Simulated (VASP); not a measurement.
# Sc3PdRu (Pm-3m) in VASP: notebook

The runs below take Sc3PdRu through relaxation of cell and atoms, single point, with PBE.

Everything below comes from runs of VASP 6.6.1. Logs are shortened: lines on timing, memory, paths and dates and some standing lists are left out, and cuts for length are marked.

**1. The cell of the first run**

The structure is cubic, space group Pm-3m (No. 221). Conventional cell: a = 4.321 Å, b = 4.321 Å, c = 4.321 Å, α = 90.00°, β = 90.00°, γ = 90.00°. Sc (site symmetry 4/mmm) has 2 Ru at 2.16 Å within 2.9 Å. Ru (site symmetry m-3m) has 6 Sc at 2.16 Å within 2.9 Å. Pd (site symmetry m-3m) has 12 Sc at 3.06 Å and 8 Ru at 3.74 Å within 4.0 Å.

**2. Relaxation of cell and atoms, PBE**

Contents of INCAR:

```
SYSTEM = Sc3PdRu
PREC = Accurate
ENCUT = 500
EDIFF = 1E-7
ISMEAR = 0
SIGMA = 0.1
LREAL = .FALSE.
LASPH = .TRUE.
NELM = 120
ALGO = Normal
ISIF = 3
LWAVE = .FALSE.
LCHARG = .FALSE.
GGA = PE
IBRION = 2
NSW = 90
EDIFFG = -0.04
GGA_COMPAT = .FALSE.
NELMIN = 4
```

Contents of KPOINTS:

```
Automatic mesh
0
G
  4 4 4
  0 0 0
```

Contents of POSCAR:

```
Sc3PdRu
1.0
    4.3214770778      0.0000000000      0.0000000000
    0.0000000000      4.3214770778      0.0000000000
    0.0000000000      0.0000000000      4.3214770778
Sc Ru Pd
3 1 1
Direct
    0.0000000000      0.5000000000      0.5000000000
    0.5000000000      0.0000000000      0.5000000000
    0.5000000000      0.5000000000      0.0000000000
    0.5000000000      0.5000000000      0.5000000000
    0.0000000000      0.0000000000      0.0000000000
```

Potentials or basis: VASP PAW PBE potentials, release 64 (Sc_sv, Ru_pv, Pd).

Command:

```bash
$ cat potpaw_PBE.64/Sc_sv/POTCAR potpaw_PBE.64/Ru_pv/POTCAR potpaw_PBE.64/Pd/POTCAR > POTCAR
$ mpirun -np 1 vasp_std > vasp.out
```

OUTCAR:

```text
SYSTEM = Sc3PdRu
   PREC = Accurate
   ENCUT = 500
   EDIFF = 1E-7
   ISMEAR = 0
   LREAL = .FALSE.
   LASPH = .TRUE.
   NELM = 120
   ISIF = 3
   GGA = PE
   IBRION = 2
   NSW = 90
   EDIFFG = -0.04
   NELMIN = 4

 ion  position               nearest neighbor table
   1  0.000  0.500  0.500-   4 2.16   4 2.16   2 3.06   5 3.06   3 3.06   5 3.06   2 3.06   5 3.06
                             5 3.06   2 3.06   3 3.06   3 3.06   3 3.06   2 3.06
   2  0.500  0.000  0.500-   4 2.16   4 2.16   1 3.06   5 3.06   3 3.06   5 3.06   1 3.06   3 3.06
                             3 3.06   3 3.06   1 3.06   5 3.06   5 3.06   1 3.06
   3  0.500  0.500  0.000-   4 2.16   4 2.16   1 3.06   5 3.06   1 3.06   2 3.06   2 3.06   2 3.06
                             5 3.06   2 3.06   1 3.06   5 3.06   1 3.06   5 3.06
   4  0.500  0.500  0.500-   1 2.16   2 2.16   3 2.16   3 2.16   2 2.16   1 2.16
   5  0.000  0.000  0.000-   1 3.06   2 3.06   3 3.06   1 3.06   2 3.06   1 3.06   3 3.06   1 3.06
                             2 3.06   3 3.06   2 3.06   3 3.06

  LATTYP: Found a simple cubic cell.
 ALAT       =     4.3214770778

  Lattice vectors:

 A1 = (   4.3214770778,   0.0000000000,   0.0000000000)
 A2 = (   0.0000000000,   4.3214770778,   0.0000000000)
 A3 = (   0.0000000000,   0.0000000000,   4.3214770778)

Analysis of symmetry for initial positions (statically):
=====================================================================
 Subroutine PRICEL returns:
 Original cell was already a primitive cell.

 Routine SETGRP: Setting up the symmetry group for a
 simple cubic supercell.

 Subroutine GETGRP returns: Found 48 space group operations
 (whereof 48 operations were pure point group operations)
 out of a pool of 48 trial point group operations.

The static configuration has the point symmetry O_h .

Analysis of symmetry for dynamics (positions and initial velocities):
=====================================================================
 Subroutine PRICEL returns:
 Original cell was already a primitive cell.

 Routine SETGRP: Setting up the symmetry group for a
 simple cubic supercell.

 Subroutine GETGRP returns: Found 48 space group operations
 (whereof 48 operations were pure point group operations)
 out of a pool of 48 trial point group operations.

The dynamic configuration has the point symmetry O_h .

 Subroutine INISYM returns: Found 48 space group operations
 (whereof 48 operations are pure point group operations),
 and found     1 'primitive' translations

----------------------------------------------------------------------------------------

                                     Primitive cell

  volume of cell :      80.7043

  direct lattice vectors                    reciprocal lattice vectors
     4.321477078  0.000000000  0.000000000     0.231402361  0.000000000  0.000000000
     0.000000000  4.321477078  0.000000000     0.000000000  0.231402361  0.000000000
     0.000000000  0.000000000  4.321477078     0.000000000  0.000000000  0.231402361

  length of vectors
     4.321477078  4.321477078  4.321477078     0.231402361  0.231402361  0.231402361

  position of ions in fractional coordinates (direct lattice)
     0.000000000  0.500000000  0.500000000
     0.500000000  0.000000000  0.500000000
     0.500000000  0.500000000  0.000000000
     0.500000000  0.500000000  0.500000000
     0.000000000  0.000000000  0.000000000

  ion indices of the primitive-cell ions
   primitive index   ion index
                 1           1
                 2           2
                 3           3
                 4           4
                 5           5

----------------------------------------------------------------------------------------

 KPOINTS: Automatic mesh

Automatic generation of k-mesh.
 Grid dimensions read from file:
 generate k-points for:    4    4    4

 Generating k-lattice:

  Cartesian coordinates                     Fractional coordinates (reciprocal lattice)
     0.057850590  0.000000000  0.000000000     0.250000000  0.000000000  0.000000000
     0.000000000  0.057850590  0.000000000     0.000000000  0.250000000  0.000000000
     0.000000000  0.000000000  0.057850590     0.000000000  0.000000000  0.250000000

  Length of vectors
     0.057850590  0.057850590  0.057850590

  Shift w.r.t. Gamma in fractional coordinates (k-lattice)
     0.000000000  0.000000000  0.000000000

 Subroutine IBZKPT returns following result:
 ===========================================

 Found     10 irreducible k-points:

 Following reciprocal coordinates:
            Coordinates               Weight
  0.000000  0.000000  0.000000      1.000000
  0.250000  0.000000  0.000000      6.000000
  0.500000  0.000000  0.000000      3.000000
  0.250000  0.250000  0.000000     12.000000
  0.500000  0.250000  0.000000     12.000000
  0.500000  0.500000  0.000000      3.000000
  0.250000  0.250000  0.250000      8.000000
  0.500000  0.250000  0.250000     12.000000
  0.500000  0.500000  0.250000      6.000000
  0.500000  0.500000  0.500000      1.000000
   k-points           NKPTS =     10   k-points in BZ     NKDIM =     10   number of bands    NBANDS=     34
   number of dos      NEDOS =    301   number of ions     NIONS =      5
   total plane-waves  NPLWV =  32768
   dimension x,y,z NGX =    32 NGY =   32 NGZ =   32
   dimension x,y,z NGXF=    64 NGYF=   64 NGZF=   64
   ions per type =               3   1   1
   NGX,Y,Z   is equivalent  to a cutoff of  12.31, 12.31, 12.31 a.u.
   NGXF,Y,Z  is equivalent  to a cutoff of  24.62, 24.62, 24.62 a.u.
 SYSTEM =  Sc3PdRu
   PREC   = accura    normal or accurate (medium, high low for compatibility)
   ISTART =      0    job   : 0-new  1-cont  2-samecut
   ICHARG =      2    charge: 1-file 2-atom 10-const
   ISPIN  =      1    spin polarized calculation?
   LNONCOLLINEAR =      F non collinear calculations
   LSORBIT =      F    spin-orbit coupling
   LASPH  =      T    aspherical Exc in radial PAW
   ENCUT  =  500.0 eV  36.75 Ry    6.06 a.u.   7.88  7.88  7.88*2*pi/ulx,y,z
   NELM   =    120;   NELMIN=  4; NELMDL= -5     # of ELM steps
   EDIFF  = 0.1E-06   stopping-criterion for ELM
   LREAL  =      F    real-space projection
   EDIFFG = -.4E-01   stopping-criterion for IOM
   NSW    =     90    number of steps for IOM
   IBRION =      2    ionic relax: 0-MD 1-quasi-New 2-CG
   NFREE  =      1    steps in history (QN), initial steepest desc. (CG)
   ISIF   =      3    stress and relaxation
   ISYM   =      2    0-nonsym 1-usesym 2-fastsym
   POTIM  = 0.5000    time-step for ionic-motion
   TEBEG  =    0.0;   TEEND  =   0.0 temperature during run
   PSTRESS=    0.0 pullay stress
   NELECT =      57.0000    total number of electrons
   NUPDOWN=      -1.0000    fix difference up-down
   EMIN   =  10.00;   EMAX   =-10.00  energy-range for DOS
   EFERMI =   0.00;   METHOD = LEGACY
   ISMEAR =     0;   SIGMA  =   0.10  broadening in eV -4-tet -1-fermi 0-gaus
   EFERMI_NEDOS =   21; number of points for ismear=-14 and -15
   IALGO  =     38    algorithm
   IMIX   =      4    mixing-type and parameters
     AMIX     =   0.40;   BMIX     =  1.00
     AMIX_MAG =   1.60;   BMIX_MAG =  1.00
  volume/ion in A,a.u.               =      16.14       108.92
  Fermi-wavevector in a.u.,A,eV,Ry     =   1.457922  2.755073 28.919673  2.125536
  Thomas-Fermi vector in A             =   2.574667
   LORBIT       =      0    0 simple, 1 ext, 2 COOP (PROOUT), +10 PAW based schemes
   GGA     = PE    functional components
   LHFCALC =     F    Hartree Fock is set to
   AEXX    =    0.0000 exact exchange contribution
   IVDW    =     0    specifies the selected vdW correction
   LEPSILON=     F    determine dielectric tensor
   LRPA    =     F    only Hartree local field effects (RPA)
 conjugate gradient relaxation of ions
 non-spin polarized calculation
 Gauss-broadening in eV      SIGMA  =   0.10
  energy-cutoff  :      500.00
  volume of cell :       80.70
 maximum number of plane-waves:      2103
 NGX is ok and might be reduce to    32

--------------------------------------- Ionic step        1  -------------------------------------------

 number of electron      57.0000015 magnetization

 Free energy of the ion-electron system (eV)
  ---------------------------------------------------
  ext. energy  EPLUGINS =         0.00000000
  ---------------------------------------------------
  free energy    TOTEN  =       -28.75700168 eV

  energy without entropy =      -28.73415829  energy(sigma->0) =      -28.74557998

------------------------ aborting loop because EDIFF is reached ----------------------------------------

  FORCE on cell =-STRESS in cart. coord.  units (eV):
  Direction    XX          YY          ZZ          XY          YZ          ZX
  --------------------------------------------------------------------------------------
  -------------------------------------------------------------------------------------
  Total       26.8611720     26.8611720     26.8611720     -0.0000000     -0.0000000     -0.0000000
  in kB      533.2598655    533.2598655    533.2598655     -0.0000000     -0.0000000     -0.0000000
  external PRESSURE =     533.2598655 kB  Pullay stress =       0.0000000 kB
[... 24 lines left out ...]
  energy  without entropy=      -28.7341582854  energy(sigma->0) =      -28.74557998

--------------------------------------- Ionic step        2  -------------------------------------------

 number of electron      56.9999961 magnetization

 E-fermi :   2.3351     XC(G=0):  -8.7882

 val. band max:        2.2905008959   @ k =   0.2500   0.0000   0.0000
 cond. band min:       2.4567973929   @ k =   0.5000   0.5000   0.0000
 fundamental gap:      0.1662964971
 Fermi energy:         2.3350579773

 k-point     1 :       0.0000    0.0000    0.0000
  band No.  band energies     occupation
      1     -48.1536      2.00000
      2     -48.1480      2.00000
      3     -48.1480      2.00000
      4     -39.3627      2.00000
      5     -39.3627      2.00000
      6     -39.3627      2.00000
[... 434 lines left out ...]
  energy  without entropy=      -33.5266019836  energy(sigma->0) =      -33.53213300

--------------------------------------- Ionic step        4  -------------------------------------------

 number of electron      57.0000046 magnetization

 Free energy of the ion-electron system (eV)
  ---------------------------------------------------
  ext. energy  EPLUGINS =         0.00000000
  ---------------------------------------------------
  free energy    TOTEN  =       -33.53981844 eV

  energy without entropy =      -33.52883353  energy(sigma->0) =      -33.53432598

 E-fermi :   4.3784     XC(G=0): -10.0839

 val. band max:        4.2971804701   @ k =   0.2500   0.0000   0.0000
 cond. band min:       4.3833516186   @ k =   0.5000   0.5000   0.2500
 fundamental gap:      0.0861711485
 Fermi energy:         4.3784158391

 k-point     1 :       0.0000    0.0000    0.0000
  band No.  band energies     occupation
      1     -45.3602      2.00000
      2     -45.3362      2.00000
      3     -45.3362      2.00000
      4     -37.6840      2.00000
      5     -37.6840      2.00000
      6     -37.6840      2.00000
[... 391 lines left out ...]
  FREE ENERGIE OF THE ION-ELECTRON SYSTEM (eV)
  ---------------------------------------------------
  free  energy   TOTEN  =       -33.5398184426 eV

  energy  without entropy=      -33.5288335252  energy(sigma->0) =      -33.53432598

 reached required accuracy - stopping structural energy minimisation
```

It took 4.7 min on 1 thread of Intel Xeon 8481C, shared host; peak memory 0.19 GiB.

What came out:

```
Free energy                           : -33.5398 eV
Relaxed volume                        : 23.69 Å³/atom
Relaxed cell                          : a = 4.911 Å, b = 4.911 Å, c = 4.911 Å, α = 90.00°, β = 90.00°, γ = 90.00°
Space group after relaxing (to 0.1 Å) : Pm-3m (No. 221)
Energy gained by relaxing             : 956.6 meV/atom
Ionic steps                           : 4
Pressure after relaxing               : -0.1 GPa
Band gap on the k mesh                : zero (an odd number of electrons rules out a gap without spin polarisation)
```

Step by step:
```csv
step,energy change (eV),largest force (eV/Å),pressure (GPa),volume (Å³)
1,0.0000,0.0000,53.33,80.70
2,-2.6192,0.0000,-12.30,161.12
3,-4.7807,0.0000,-0.67,119.33
4,-4.7828,0.0000,-0.12,118.46
```

Final structure:
```
CELL_PARAMETERS angstrom
4.91119 0.00000 0.00000
0.00000 4.91119 0.00000
0.00000 0.00000 4.91119
ATOMIC_POSITIONS crystal
Sc 0.00000 0.50000 0.50000
Sc 0.50000 0.00000 0.50000
Sc 0.50000 0.50000 0.00000
Ru 0.50000 0.50000 0.50000
Pd 0.00000 0.00000 0.00000
```

Caveat: the k points lie up to 0.32 Å⁻¹ apart in the final cell, too coarse for converged energies and pressures of a metal; the volume moved by over 15 % at a fixed basis, so the end points are rough.

[end of part 1 of 2]

The gap in the log of VASP goes by the Fermi energy; the results here count the filled bands.